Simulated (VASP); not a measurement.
# Ga2BAs3 (P4mm) in VASP: single point with PBE

Aim: the single point of Ga2BAs3 with PBE.

Program: VASP 6.6.1. These are calculated values, not measurements. Logs are shortened: lines on timing, memory, paths and dates and some standing lists are left out, and cuts for length are marked.

## (1) The cell of the first run

It takes space group P4mm (No. 99, tetragonal). The conventional cell has a = 3.570 Å, b = 3.570 Å, c = 8.341 Å, α = 90.00°, β = 90.00°, γ = 90.00°. Within 3.4 Å of Ga (site symmetry 4mm) lie 6 As at 2.59 to 2.89 Å. Ga (site symmetry 4mm) has 1 B at 2.18 Å and 4 As at 2.65 Å within 2.9 Å. Within 2.7 Å of B (site symmetry 4mm) lie 5 As at 2.05 to 2.53 Å and 1 Ga at 2.18 Å. As (site symmetry 4mm) has 5 Ga at 2.59 to 2.65 Å and 1 As at 2.86 Å within 3.4 Å. As (site symmetry 4mm) has 4 B at 2.53 Å and 5 As at 2.86 to 3.32 Å and 5 Ga at 2.89 to 3.26 Å within 3.4 Å. Within 2.7 Å of As (site symmetry 4mm) lie 1 B at 2.05 Å and 4 Ga at 2.63 Å.

The cell was generated, and may not be a known phase.

## (2) Single point, PBE

INCAR

```
SYSTEM = Ga2BAs3
ALGO = Normal
EDIFF = 1E-6
ENCUT = 500
GGA = PE
GGA_COMPAT = .FALSE.
ISIF = 2
ISMEAR = 0
LASPH = .TRUE.
LCHARG = .FALSE.
LREAL = .FALSE.
LWAVE = .FALSE.
NBANDS = 31
NELM = 120
PREC = Accurate
SIGMA = 0.2
```

KPOINTS

```
k-points
0
G
  5 5 2
  0 0 0
```

POSCAR

```
Ga2BAs3
1.0
    3.5704229370      0.0000000000      0.0000000000
    0.0000000000      3.5704229370      0.0000000000
    0.0000000000      0.0000000000      8.3407614641
Ga B As
2 1 3
Direct
    0.0000000000      0.0000000000      0.9083741768
    0.5000000000      0.5000000000      0.5025641434
    0.5000000000      0.5000000000      0.2416643019
    0.0000000000      0.0000000000      0.5973428121
    0.0000000000      0.0000000000      0.2544444141
    0.5000000000      0.5000000000      0.9956121217
```

Potentials or basis: VASP PAW PBE potentials, release 64 (Ga_d, B, As).

Command:

```bash
$ cat potpaw_PBE.64/Ga_d/POTCAR potpaw_PBE.64/B/POTCAR potpaw_PBE.64/As/POTCAR > POTCAR
$ mpirun -np 1 vasp_std > vasp.out
```

OUTCAR:

```text
SYSTEM = Ga2BAs3
   EDIFF = 1E-6
   ENCUT = 500
   GGA = PE
   ISIF = 2
   ISMEAR = 0
   LASPH = .TRUE.
   LREAL = .FALSE.
   NELM = 120
   PREC = Accurate

 ion  position               nearest neighbor table
   1  0.000  0.000  0.908-   4 2.59   6 2.63   6 2.63   6 2.63   6 2.63   5 2.89
   2  0.500  0.500  0.503-   3 2.18   4 2.65   4 2.65   4 2.65   4 2.65
   3  0.500  0.500  0.242-   6 2.05   2 2.18   5 2.53   5 2.53   5 2.53   5 2.53
   4  0.000  0.000  0.597-   1 2.59   2 2.65   2 2.65   2 2.65   2 2.65   5 2.86
   5  0.000  0.000  0.254-   3 2.53   3 2.53   3 2.53   3 2.53   4 2.86   1 2.89
   6  0.500  0.500  0.996-   3 2.05   1 2.63   1 2.63   1 2.63   1 2.63

  LATTYP: Found a simple tetragonal cell.
 ALAT       =     3.5704229370
 C/A-ratio  =     2.3360709953

  Lattice vectors:

 A1 = (   3.5704229370,   0.0000000000,   0.0000000000)
 A2 = (   0.0000000000,   3.5704229370,   0.0000000000)
 A3 = (   0.0000000000,   0.0000000000,   8.3407614641)

Analysis of symmetry for initial positions (statically):
=====================================================================
 Subroutine PRICEL returns:
 Original cell was already a primitive cell.

 Routine SETGRP: Setting up the symmetry group for a
 simple tetragonal supercell.

 Subroutine GETGRP returns: Found  8 space group operations
 (whereof  8 operations were pure point group operations)
 out of a pool of 16 trial point group operations.

The static configuration has the point symmetry C_4v.

Analysis of symmetry for dynamics (positions and initial velocities):
=====================================================================
 Subroutine PRICEL returns:
 Original cell was already a primitive cell.

 Routine SETGRP: Setting up the symmetry group for a
 simple tetragonal supercell.

 Subroutine GETGRP returns: Found  8 space group operations
 (whereof  8 operations were pure point group operations)
 out of a pool of 16 trial point group operations.

The dynamic configuration has the point symmetry C_4v.

 Subroutine INISYM returns: Found  8 space group operations
 (whereof  8 operations are pure point group operations),
 and found     1 'primitive' translations

----------------------------------------------------------------------------------------

                                     Primitive cell

  volume of cell :     106.3274

  direct lattice vectors                    reciprocal lattice vectors
     3.570422937  0.000000000  0.000000000     0.280078864  0.000000000  0.000000000
     0.000000000  3.570422937  0.000000000     0.000000000  0.280078864  0.000000000
     0.000000000  0.000000000  8.340761464     0.000000000  0.000000000  0.119893130

  length of vectors
     3.570422937  3.570422937  8.340761464     0.280078864  0.280078864  0.119893130

  position of ions in fractional coordinates (direct lattice)
     0.000000000  0.000000000  0.908374177
     0.500000000  0.500000000  0.502564143
     0.500000000  0.500000000  0.241664302
     0.000000000  0.000000000  0.597342812
     0.000000000  0.000000000  0.254444414
     0.500000000  0.500000000  0.995612122

  ion indices of the primitive-cell ions
   primitive index   ion index
                 1           1
                 2           2
                 3           3
                 4           4
                 5           5
                 6           6

----------------------------------------------------------------------------------------

 KPOINTS: k-points

Automatic generation of k-mesh.
 Grid dimensions read from file:
 generate k-points for:    5    5    2

 Generating k-lattice:

  Cartesian coordinates                     Fractional coordinates (reciprocal lattice)
     0.056015773  0.000000000  0.000000000     0.200000000  0.000000000  0.000000000
     0.000000000  0.056015773  0.000000000     0.000000000  0.200000000  0.000000000
     0.000000000  0.000000000  0.059946565     0.000000000  0.000000000  0.500000000

  Length of vectors
     0.056015773  0.056015773  0.059946565

  Shift w.r.t. Gamma in fractional coordinates (k-lattice)
     0.000000000  0.000000000  0.000000000

 Subroutine IBZKPT returns following result:
 ===========================================

 Found     12 irreducible k-points:

 Following reciprocal coordinates:
            Coordinates               Weight
  0.000000  0.000000  0.000000      1.000000
  0.200000  0.000000  0.000000      4.000000
  0.400000  0.000000  0.000000      4.000000
  0.200000  0.200000  0.000000      4.000000
  0.400000  0.200000  0.000000      8.000000
  0.400000  0.400000  0.000000      4.000000
  0.000000  0.000000  0.500000      1.000000
  0.200000  0.000000  0.500000      4.000000
  0.400000  0.000000  0.500000      4.000000
  0.200000  0.200000  0.500000      4.000000
  0.400000  0.200000  0.500000      8.000000
  0.400000  0.400000  0.500000      4.000000
   k-points           NKPTS =     12   k-points in BZ     NKDIM =     12   number of bands    NBANDS=     31
   number of dos      NEDOS =    301   number of ions     NIONS =      6
   total plane-waves  NPLWV =  50176
   dimension x,y,z NGX =    28 NGY =   28 NGZ =   64
   dimension x,y,z NGXF=    56 NGYF=   56 NGZF=  128
   ions per type =               2   1   3
   NGX,Y,Z   is equivalent  to a cutoff of  13.04, 13.04, 12.76 a.u.
   NGXF,Y,Z  is equivalent  to a cutoff of  26.07, 26.07, 25.51 a.u.
 SYSTEM =  Ga2BAs3
   PREC   = accura    normal or accurate (medium, high low for compatibility)
   ISTART =      0    job   : 0-new  1-cont  2-samecut
   ICHARG =      2    charge: 1-file 2-atom 10-const
   ISPIN  =      1    spin polarized calculation?
   LNONCOLLINEAR =      F non collinear calculations
   LSORBIT =      F    spin-orbit coupling
   LASPH  =      T    aspherical Exc in radial PAW
   ENCUT  =  500.0 eV  36.75 Ry    6.06 a.u.   6.51  6.51 15.21*2*pi/ulx,y,z
   NELM   =    120;   NELMIN=  2; NELMDL= -5     # of ELM steps
   EDIFF  = 0.1E-05   stopping-criterion for ELM
   LREAL  =      F    real-space projection
   EDIFFG = 0.1E-04   stopping-criterion for IOM
   NSW    =      0    number of steps for IOM
   IBRION =     -1    ionic relax: 0-MD 1-quasi-New 2-CG
   NFREE  =      0    steps in history (QN), initial steepest desc. (CG)
   ISIF   =      2    stress and relaxation
   ISYM   =      2    0-nonsym 1-usesym 2-fastsym
   POTIM  = 0.5000    time-step for ionic-motion
   TEBEG  =    0.0;   TEEND  =   0.0 temperature during run
   PSTRESS=    0.0 pullay stress
   NELECT =      44.0000    total number of electrons
   NUPDOWN=      -1.0000    fix difference up-down
   EMIN   =  10.00;   EMAX   =-10.00  energy-range for DOS
   EFERMI =   0.00;   METHOD = LEGACY
   ISMEAR =     0;   SIGMA  =   0.20  broadening in eV -4-tet -1-fermi 0-gaus
   EFERMI_NEDOS =   21; number of points for ismear=-14 and -15
   IALGO  =     38    algorithm
   IMIX   =      4    mixing-type and parameters
     AMIX     =   0.40;   BMIX     =  1.00
     AMIX_MAG =   1.60;   BMIX_MAG =  1.00
  volume/ion in A,a.u.               =      17.72       119.59
  Fermi-wavevector in a.u.,A,eV,Ry     =   1.219956  2.305382 20.249439  1.488292
  Thomas-Fermi vector in A             =   2.355190
   LORBIT       =      0    0 simple, 1 ext, 2 COOP (PROOUT), +10 PAW based schemes
   GGA     = PE    functional components
   LHFCALC =     F    Hartree Fock is set to
   AEXX    =    0.0000 exact exchange contribution
   IVDW    =     0    specifies the selected vdW correction
   LEPSILON=     F    determine dielectric tensor
   LRPA    =     F    only Hartree local field effects (RPA)
 non-spin polarized calculation
 Gauss-broadening in eV      SIGMA  =   0.20
  energy-cutoff  :      500.00
  volume of cell :      106.33
 maximum number of plane-waves:      2742
 NGX is ok and might be reduce to    28
   NGX = 13   NGY = 13   NGZ = 31

 number of electron      44.0000032 magnetization

 Free energy of the ion-electron system (eV)
  ---------------------------------------------------
  ext. energy  EPLUGINS =         0.00000000
  ---------------------------------------------------
  free energy    TOTEN  =       -24.87850346 eV

  energy without entropy =      -24.83275467  energy(sigma->0) =      -24.85562907

 E-fermi :   5.7112     XC(G=0): -10.6055

 val. band max:        5.6934517003   @ k =   0.4000   0.0000   0.5000
 cond. band min:       5.7963659413   @ k =   0.4000   0.0000   0.5000
 fundamental gap:      0.1029142410
 Fermi energy:         5.7112181170

 k-point     1 :       0.0000    0.0000    0.0000
  band No.  band energies     occupation
      1      -9.4287      2.00000
      2      -9.3605      2.00000
      3      -9.3565      2.00000
      4      -9.3330      2.00000
      5      -9.3252      2.00000
      6      -9.3003      2.00000
[... 23 lines left out ...]
     30      11.7914      0.00000
     31      11.9233      0.00000

 k-point     2 :       0.2000    0.0000    0.0000
  band No.  band energies     occupation
      1      -9.4080      2.00000
      2      -9.3474      2.00000
      3      -9.3410      2.00000
      4      -9.3402      2.00000
      5      -9.3201      2.00000
      6      -9.3153      2.00000
[... 23 lines left out ...]
     30      11.4950      0.00000
     31      12.3437      0.00000

 k-point     3 :       0.4000    0.0000    0.0000
  band No.  band energies     occupation
      1      -9.3821      2.00000
      2      -9.3631      2.00000
      3      -9.3499      2.00000
      4      -9.3366      2.00000
      5      -9.3319      2.00000
      6      -9.3138      2.00000
[... 295 lines left out ...]
     30      11.0884      0.00000
     31      11.5338      0.00000

 k-point    12 :       0.4000    0.4000    0.5000
  band No.  band energies     occupation
      1      -9.4854      2.00000
      2      -9.4623      2.00000
      3      -9.3362      2.00000
      4      -9.3240      2.00000
      5      -9.3238      2.00000
      6      -9.2927      2.00000
[... 23 lines left out ...]
     30      12.1888      0.00000
     31      13.0197      0.00000

------------------------ aborting loop because EDIFF is reached ----------------------------------------

  FORCE on cell =-STRESS in cart. coord.  units (eV):
  Direction    XX          YY          ZZ          XY          YZ          ZX
  --------------------------------------------------------------------------------------
  -------------------------------------------------------------------------------------
  Total        0.3209297      0.3209297      0.2793981      0.0000000      0.0000000      0.0000000
  in kB        4.8358788      4.8358788      4.2100663      0.0000000      0.0000000      0.0000000
  external PRESSURE =       4.6272746 kB  Pullay stress =       0.0000000 kB

 VOLUME and BASIS-vectors are now :
 -----------------------------------------------------------------------------
  energy-cutoff  :      500.00
  volume of cell :      106.33
      direct lattice vectors                 reciprocal lattice vectors
     3.570422937  0.000000000  0.000000000     0.280078864  0.000000000  0.000000000
     0.000000000  3.570422937  0.000000000     0.000000000  0.280078864  0.000000000
     0.000000000  0.000000000  8.340761464     0.000000000  0.000000000  0.119893130

 POSITION                                       TOTAL-FORCE (eV/Angst)
 -----------------------------------------------------------------------------------
      0.00000      0.00000      7.57653         0.000000     -0.000000     -0.024094
      1.78521      1.78521      4.19177         0.000000      0.000000     -0.033526
      1.78521      1.78521      2.01566         0.000000     -0.000000      0.044939
      0.00000      0.00000      4.98229        -0.000000     -0.000000      0.011907
      0.00000      0.00000      2.12226         0.000000     -0.000000      0.027390
      1.78521      1.78521      8.30416         0.000000     -0.000000     -0.026616
 -----------------------------------------------------------------------------------
    total drift:                                0.000000      0.000000      0.001424

  FREE ENERGIE OF THE ION-ELECTRON SYSTEM (eV)
  ---------------------------------------------------
  free  energy   TOTEN  =       -24.8785034618 eV

  energy  without entropy=      -24.8327546687  energy(sigma->0) =      -24.85562907
```

It took 76 s on 1 thread of Intel Xeon 8259CL, shared host; peak memory 0.19 GiB.

What came out:

| Quantity | Value |
| --- | --- |
| Free energy | -24.8785 eV |
| Pressure | 0.5 GPa |
| Largest force | 0.045 eV/Å |
| Band gap on the k mesh | zero (bands 22 and 23 overlap by 3.01 eV) |

Forces in eV/Å, atoms in the order of the input:
```
Ga   0.000  0.000 -0.024
Ga   0.000  0.000 -0.034
B    0.000  0.000  0.045
As   0.000  0.000  0.012
As   0.000  0.000  0.027
As   0.000  0.000 -0.027
```

Levels at points of the mesh, in eV from the Fermi level:
```
           k point  band 19  band 20  band 21  band 22  band 23  band 24
(0.00, 0.00, 0.00)    -1.42    -1.00    -1.00    -0.48    -0.48     0.35
(0.00, 0.00, 0.50)    -1.53    -1.53    -1.47     0.10     0.10     0.21
```

Caveat: the k points lie up to 0.38 Å⁻¹ apart, too coarse for converged energies and pressures of a metal.

The gap in the log of VASP goes by the Fermi energy; the results here count the filled bands.